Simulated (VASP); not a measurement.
# Ta (Pm-3m) in VASP: a series of runs, part 2 of 2

VASP 6.6.1. The steps go on from the part before.

### 4 Electric field gradients, PBE (volume scaled by 1.04)

INCAR reads:

```
SYSTEM = Ta
PREC = Accurate
ENCUT = 520
EDIFF = 1E-8
ISMEAR = -1
SIGMA = 0.03
LREAL = .FALSE.
LASPH = .TRUE.
NELM = 80
ALGO = Normal
ISIF = 2
LWAVE = .FALSE.
LCHARG = .FALSE.
GGA = PE
LEFG = .TRUE.
NBANDS = 12
```

KPOINTS reads:

```
regular mesh
0
G
  13 13 13
  0 0 0
```

POSCAR reads:

```
Ta
1.0
    2.7778048084      0.0000000000      0.0000000000
    0.0000000000      2.7778048084      0.0000000000
    0.0000000000      0.0000000000      2.7778048084
Ta
1
Direct
    0.0000000000      0.0000000000      0.0000000000
```

Potentials or basis: VASP PAW PBE potentials, release 64 (Ta_pv).

Started as:

```
$ cat potpaw_PBE.64/Ta_pv/POTCAR > POTCAR
$ mpirun -np 1 vasp_std > vasp.out
```

OUTCAR:

```text
SYSTEM = Ta
   PREC = Accurate
   ENCUT = 520
   EDIFF = 1E-8
   ISMEAR = -1
   LREAL = .FALSE.
   LASPH = .TRUE.
   NELM = 80
   ISIF = 2
   GGA = PE

 ion  position               nearest neighbor table
   1  0.000  0.000  0.000-

  LATTYP: Found a simple cubic cell.
 ALAT       =     2.7778048084

  Lattice vectors:

 A1 = (   2.7778048084,   0.0000000000,   0.0000000000)
 A2 = (   0.0000000000,   2.7778048084,   0.0000000000)
 A3 = (   0.0000000000,   0.0000000000,   2.7778048084)

Analysis of symmetry for initial positions (statically):
=====================================================================
 Subroutine PRICEL returns:
 Original cell was already a primitive cell.

 Routine SETGRP: Setting up the symmetry group for a
 simple cubic supercell.

 Subroutine GETGRP returns: Found 48 space group operations
[... 9 lines left out ...]

 Routine SETGRP: Setting up the symmetry group for a
 simple cubic supercell.

 Subroutine GETGRP returns: Found 48 space group operations
[... 11 lines left out ...]
                                     Primitive cell

  volume of cell :      21.4341

  direct lattice vectors                    reciprocal lattice vectors
     2.777804808  0.000000000  0.000000000     0.359996497  0.000000000  0.000000000
     0.000000000  2.777804808  0.000000000     0.000000000  0.359996497  0.000000000
     0.000000000  0.000000000  2.777804808     0.000000000  0.000000000  0.359996497

  length of vectors
     2.777804808  2.777804808  2.777804808     0.359996497  0.359996497  0.359996497

  position of ions in fractional coordinates (direct lattice)
     0.000000000  0.000000000  0.000000000

  ion indices of the primitive-cell ions
   primitive index   ion index
                 1           1

[... 128 lines left out ...]
      1     -29.3828      2.00000
      2     -29.3828      2.00000
      3     -29.3828      2.00000
      4      -2.9322      2.00000
      5       1.7138      2.00000
      6       1.7138      2.00000
      7      10.0098      0.00000
      8      10.0098      0.00000
      9      10.0098      0.00000
     10      18.2918      0.00000
     11      18.2918      0.00000
     12      18.2918      0.00000
[... 331 lines left out ...]
 k-point    24 :       0.3846    0.3077    0.0000
  band No.  band energies     occupation
      1     -30.2124      2.00000
      2     -29.9948      2.00000
      3     -29.2404      2.00000
      4       1.1966      2.00000
      5       2.3094      2.00000
      6       5.8675      0.00000
      7       7.2744      0.00000
      8       7.2851      0.00000
      9       7.9926      0.00000
     10      13.9578      0.00000
     11      17.2222      0.00000
     12      18.4320      0.00000

 [... further k-points ...]
[... 5 lines left out ...]
  --------------------------------------------------------------------------------------
  -------------------------------------------------------------------------------------
  Total       -0.6947826     -0.6947826     -0.6947826      0.0000000     -0.0000000      0.0000000
  in kB      -51.9343056    -51.9343056    -51.9343056      0.0000000     -0.0000000      0.0000000
  external PRESSURE =     -51.9343056 kB  Pullay stress =       0.0000000 kB

 VOLUME and BASIS-vectors are now :
 -----------------------------------------------------------------------------
  energy-cutoff  :      520.00
  volume of cell :       21.43
      direct lattice vectors                 reciprocal lattice vectors
     2.777804808  0.000000000  0.000000000     0.359996497  0.000000000  0.000000000
     0.000000000  2.777804808  0.000000000     0.000000000  0.359996497  0.000000000
     0.000000000  0.000000000  2.777804808     0.000000000  0.000000000  0.359996497

 POSITION                                       TOTAL-FORCE (eV/Angst)
 -----------------------------------------------------------------------------------
      0.00000      0.00000      0.00000         0.000000      0.000000      0.000000
 -----------------------------------------------------------------------------------
    total drift:                                0.000000     -0.000000      0.000000

  FREE ENERGIE OF THE ION-ELECTRON SYSTEM (eV)
  ---------------------------------------------------
  free  energy   TOTEN  =       -10.6895557934 eV

  energy  without entropy=      -10.6873632001  energy(sigma->0) =      -10.68845950

 Electric field gradients (V/A^2)
---------------------------------------------------------------------
 ion       V_xx      V_yy      V_zz      V_xy      V_xz      V_yz
---------------------------------------------------------------------
   1      -0.000    -0.000     0.000    -0.000    -0.000    -0.000
---------------------------------------------------------------------

 Electric field gradients after diagonalization (V/A^2)
 (convention: |V_zz| > |V_xx| > |V_yy|)
----------------------------------------------------------------------
 ion       V_xx      V_yy      V_zz     asymmetry (V_yy - V_xx)/ V_zz
----------------------------------------------------------------------
   1      -0.000    -0.000     0.000       0.074
----------------------------------------------------------------------

           NMR quadrupolar parameters

 Cq : quadrupolar parameter    Cq=e*Q*V_zz/h
 eta: asymmetry parameters     (V_yy - V_xx)/ V_zz
 Q  : nuclear electric quadrupole moment in mb (millibarn)
----------------------------------------------------------------------
 ion       Cq(MHz)       eta       Q (mb)
----------------------------------------------------------------------
   1       0.000       0.074       1.000
----------------------------------------------------------------------
```

OSZICAR:

```text
N       E                     dE             d eps       ncg     rms          rms(c)
DAV:   1     0.621775133065E+02    0.62178E+02   -0.60228E+03  2024   0.845E+02
DAV:   2    -0.996791474446E+01   -0.72145E+02   -0.69934E+02  2232   0.238E+02
DAV:   3    -0.110645249193E+02   -0.10966E+01   -0.10885E+01  2396   0.277E+01
DAV:   4    -0.110684259009E+02   -0.39010E-02   -0.39003E-02  2296   0.186E+00
DAV:   5    -0.110684439724E+02   -0.18072E-04   -0.18072E-04  2440   0.121E-01    0.107E+01
DAV:   6    -0.107649825900E+02    0.30346E+00   -0.31174E-01  2448   0.525E+00    0.518E+00
DAV:   7    -0.106901952444E+02    0.74787E-01   -0.25734E-01  2340   0.436E+00    0.460E-01
DAV:   8    -0.106896758798E+02    0.51936E-03   -0.98626E-03  2332   0.804E-01    0.151E-01
DAV:   9    -0.106895640676E+02    0.11181E-03   -0.36617E-04  2360   0.189E-01    0.283E-02
DAV:  10    -0.106895562989E+02    0.77688E-05   -0.74820E-06  2324   0.271E-02    0.359E-03
DAV:  11    -0.106895559309E+02    0.36799E-06   -0.15975E-07  2392   0.377E-03    0.728E-04
DAV:  12    -0.106895557904E+02    0.14049E-06   -0.92876E-09  1716   0.955E-04    0.148E-04
DAV:  13    -0.106895557934E+02   -0.29836E-08   -0.91902E-10  1276   0.336E-04
   1 F= -.10689556E+02 E0= -.10688459E+02  d E =-.219259E-02
```

stdout:

```text
POSCAR found type information on POSCAR Ta
 POSCAR found :  1 types and       1 ions
 scaLAPACK will be used
 LDA part: xc-table for (Slater+PW92), standard interpolation
 POSCAR, INCAR and KPOINTS ok, starting setup
 FFT: planning ... GRIDC
 FFT: planning ... GRID_SOFT
 FFT: planning ... GRID
 WAVECAR not read
 entering main loop
ion   1
```

Run time: 9.8 s. Hardware: 1 thread of Intel Xeon Platinum 8488C (Sapphire Rapids), shared host; peak memory 0.15 GiB.

What came out:

- Free energy: -10.6896 eV
- Pressure: -5.2 GPa

Levels at points of the mesh, in eV from the Fermi level:
| k point | band 4 | band 5 | band 6 | band 7 | band 8 | band 9 |
| --- | --- | --- | --- | --- | --- | --- |
| (0.00, 0.00, 0.00) | -7.09 | -2.44 | -2.44 | 5.85 | 5.85 | 5.85 |

Caveat: without QUAD_EFG the Cq values of the log hold for a quadrupole moment of 1 mb, not for the nuclei; spin-orbit coupling is left out, which moves the levels of the heavy elements.

### 5 Density of states, PBE

POSCAR reads:

```
Ta
1.0
    2.7417253375      0.0000000000      0.0000000000
    0.0000000000      2.7417253375      0.0000000000
    0.0000000000      0.0000000000      2.7417253375
Ta
1
Direct
    0.0000000000      0.0000000000      0.0000000000
```

INCAR.step1 reads:

```
PREC = Accurate
ENCUT = 520
EDIFF = 1E-6
ISMEAR = -1
SIGMA = 0.03
LREAL = False
LASPH = True
NELM = 100
ALGO = Normal
ISIF = 2
LWAVE = False
LCHARG = True
LMAXMIX = 4
GGA = PE
NBANDS = 12
```

KPOINTS.step1 reads:

```
Automatic mesh
0
Gamma
  13 13 13
```

INCAR.step2 reads:

```
PREC = Accurate
ENCUT = 520
EDIFF = 1E-6
ISMEAR = -5
SIGMA = 0.03
LREAL = False
LASPH = True
NELM = 100
ALGO = Normal
ISIF = 2
LWAVE = False
LCHARG = False
LMAXMIX = 4
GGA = PE
LORBIT = 11
NEDOS = 2001
ICHARG = 11
```

KPOINTS.step2 reads:

```
Automatic mesh
0
Gamma
  20 20 20
```

Potentials or basis: VASP PAW PBE potentials, release 64 (Ta_pv).

Started as:

```
$ cat potpaw_PBE.64/Ta_pv/POTCAR > POTCAR
$ cp INCAR.step1 INCAR
$ cp KPOINTS.step1 KPOINTS
$ mpirun -np 1 vasp_std > vasp.out
$ cp INCAR.step2 INCAR
$ cp KPOINTS.step2 KPOINTS
$ mpirun -np 1 vasp_std > vasp.out
```

OUTCAR:

```text
PREC = Accurate
   ENCUT = 520
   EDIFF = 1E-6
   ISMEAR = -5
   LREAL = False
   LASPH = True
   NELM = 100
   ISIF = 2
   GGA = PE
   LORBIT = 11
   ICHARG = 11

 ion  position               nearest neighbor table
   1  0.000  0.000  0.000-

  LATTYP: Found a simple cubic cell.
 ALAT       =     2.7417253375

  Lattice vectors:

 A1 = (   2.7417253375,   0.0000000000,   0.0000000000)
 A2 = (   0.0000000000,   2.7417253375,   0.0000000000)
 A3 = (   0.0000000000,   0.0000000000,   2.7417253375)

[... 471 lines left out ...]

  FORCE on cell =-STRESS in cart. coord.  units (eV):
  Direction    XX          YY          ZZ          XY          YZ          ZX
  --------------------------------------------------------------------------------------
  -------------------------------------------------------------------------------------
  Total        0.1308650      0.1308650      0.1308650      0.0000000     -0.0000000      0.0000000
  in kB       10.1733114     10.1733114     10.1733114      0.0000000     -0.0000000      0.0000000
  external PRESSURE =      10.1733114 kB  Pullay stress =       0.0000000 kB

 VOLUME and BASIS-vectors are now :
 -----------------------------------------------------------------------------
  energy-cutoff  :      520.00
  volume of cell :       20.61
      direct lattice vectors                 reciprocal lattice vectors
     2.741725338  0.000000000  0.000000000     0.364733836  0.000000000  0.000000000
     0.000000000  2.741725338  0.000000000     0.000000000  0.364733836  0.000000000
     0.000000000  0.000000000  2.741725338     0.000000000  0.000000000  0.364733836

 POSITION                                       TOTAL-FORCE (eV/Angst)
 -----------------------------------------------------------------------------------
      0.00000      0.00000      0.00000         0.000000      0.000000      0.000000
 -----------------------------------------------------------------------------------
    total drift:                                0.000000      0.000000      0.000000

  FREE ENERGIE OF THE ION-ELECTRON SYSTEM (eV)
  ---------------------------------------------------
  free  energy   TOTEN  =       -10.6963328315 eV

  energy  without entropy=      -10.6963328315  energy(sigma->0) =      -10.69633283

 total charge

# of ion       s       p       d       tot
------------------------------------------
    1        0.418   6.102   2.436   8.957
```

OUTCAR.step1:

```text
PREC = Accurate
   ENCUT = 520
   EDIFF = 1E-6
   ISMEAR = -1
   LREAL = False
[... 575 lines left out ...]

 POSITION                                       TOTAL-FORCE (eV/Angst)
 -----------------------------------------------------------------------------------
      0.00000      0.00000      0.00000         0.000000      0.000000      0.000000
 -----------------------------------------------------------------------------------
    total drift:                                0.000000      0.000000      0.000000

  FREE ENERGIE OF THE ION-ELECTRON SYSTEM (eV)
  ---------------------------------------------------
  free  energy   TOTEN  =       -10.7029324158 eV

  energy  without entropy=      -10.7006339701  energy(sigma->0) =      -10.70178319
```

Wall time 22 s (1 thread of Intel Xeon Platinum 8488C (Sapphire Rapids), shared host); peak memory 0.17 GiB.

Results:

```
Valence electrons inside the program's atomic spheres : Ta 8.96
```

Caveat: spin-orbit coupling is left out, which moves the levels of the heavy elements; tetrahedron occupations give inexact forces and stress in metals.

### 6 Overview

| task | cell | k mesh for the DOS | occupations for the DOS | gap on the mesh (eV) | pressure (GPa) |
| --- | --- | --- | --- | --- | --- |
| electric field gradients | a = 2.742 Å, 1 atom | - | - | none | 0.1 |
| electric field gradients | a = 2.760 Å, 1 atom | - | - | none | -2.7 |
| electric field gradients | a = 2.778 Å, 1 atom | - | - | none | -5.2 |
| density of states | a = 2.742 Å, 1 atom | 20 × 20 × 20 | tetrahedron | - | - |

Alike in all rows: level PBE; potentials or basis VASP PAW PBE potentials, release 64 (Ta_pv); no spin polarisation; k mesh 13 × 13 × 13; cutoff (eV) 520; smearing fermi-dirac 0.03 eV.

Caveats: spin-orbit coupling is left out, which moves the levels of the heavy elements; tetrahedron occupations give inexact forces and stress in metals (some runs).

Total energies depend on the potentials used, so only differences within one code and one set of settings carry meaning.
